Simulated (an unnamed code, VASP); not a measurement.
One calculation of ZnPtC6N6, two programs

```
CELL_PARAMETERS angstrom
0.00000 5.37538 5.37538
5.37538 0.00000 5.37538
5.37538 5.37538 0.00000
ATOMIC_POSITIONS crystal
Zn 0.00000 0.00000 0.00000
Pt 0.50000 0.50000 0.50000
C 0.79331 0.20669 0.20669
C 0.20669 0.79331 0.20669
C 0.20669 0.20669 0.79331
C 0.20669 0.79331 0.79331
C 0.79331 0.20669 0.79331
C 0.79331 0.79331 0.20669
N 0.68475 0.31525 0.31525
N 0.31525 0.68475 0.31525
N 0.31525 0.31525 0.68475
N 0.31525 0.68475 0.68475
N 0.68475 0.31525 0.68475
N 0.68475 0.68475 0.31525
```

Alike in both runs: functional PBE; k mesh 4 × 4 × 4; occupations gaussian, width 0.02 eV; no spin polarisation.

The unnamed code relaxed the structure, and its values are those at the end. VASP's run is a single point on that final structure, the one shown.

```csv
,VASP,unnamed code
version,VASP 6.6.1,unnamed code
potentials or method,"VASP PAW PBE potentials, release 64 (Zn, Pt_sv_GW, C, N)","scalar-relativistic, plane waves, PAW"
plane-wave cutoff (eV),700,420
valence electrons in the cell,84,84
```

VASP gave:

| Property | Result |
| --- | --- |
| gap on the k mesh at the Fermi level (eV) | 2.78 |
| least direct gap on the mesh (eV) | 2.92 |
| pressure (GPa) | 0.3 |
| rms of the force components (eV/Å) | 0.191 |

Task: Which values does the unnamed code return?

Result: gap on the k mesh at the Fermi level (eV): 2.79; least direct gap on the mesh (eV): 2.93; pressure (GPa): 0.0; rms of the force components (eV/Å): 0.002.

One of these differences is far larger than is usual between the two programs; its cause wasn't traced. The unnamed code's warnings: xc potential rough in thin density.

Spin-orbit coupling is off throughout. Noted on VASP's run: the standard files for N, O and F lose accuracy on very short bonds.

Time and hardware:

|  | unnamed code | VASP |
| --- | --- | --- |
| wall time | 24 s | not given |
| run on | 1 thread | 1 core |
| processor | Intel Xeon Platinum 8488C (Sapphire Rapids) | AMD EPYC 7R43 (Zen 3) |
| launch command | `dft run input.yaml --threads 1 --pin off --max-ram 2560MiB --backend cpu --events-out ev --progress --plain --runs-dir out` | `mpirun -np 1 vasp_std > vasp.out` |

Each run was timed once on a shared host, so it is rough. The unnamed code's time covers its whole relaxation, of 3 steps. The unnamed code was a development build.
